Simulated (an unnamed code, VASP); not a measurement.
## One calculation of Sr, two programs

```
Sr
1.0
     7.52315    0.00000    0.00000
     0.00000    7.52315    0.00000
     0.00000    0.00000    7.52315
Sr
6
Direct
  0.00000 0.00000 0.32048
  0.00000 0.00000 0.67952
  0.00000 0.32048 0.00000
  0.00000 0.67952 0.00000
  0.32048 0.00000 0.00000
  0.67952 0.00000 0.00000
```

Alike in both runs: task relaxation of cell and atoms; functional PBE; k mesh 2 × 2 × 2; occupations gaussian, width 0.1 eV; no spin polarisation.

|  | VASP | unnamed code |
| --- | --- | --- |
| version | VASP 6.6.1 | unnamed code |
| potentials or method | VASP PAW PBE potentials, release 64 (Sr_sv), cutoff 600 eV | scalar-relativistic, plane waves, PAW |
| valence electrons in the cell | 60 | 60 |

The unnamed code gave:

* gap on the k mesh at the Fermi level, each at its own relaxed structure (eV): none
* relaxed volume (Å³/atom): 177.10
* relaxed cell length with the largest relative difference (Å): 10.204

Problem. What did VASP give for the same quantities?

Solution. gap on the k mesh at the Fermi level, each at its own relaxed structure (eV): none; relaxed volume (Å³/atom): 177.20; relaxed cell length with the largest relative difference (Å): 10.206.

A gap of «none» marks a metal or a gap that the smearing closes.

The k mesh is coarse, so the values compare programs but aren't converged. Noted on VASP's run: the volume moved by over 15 %.
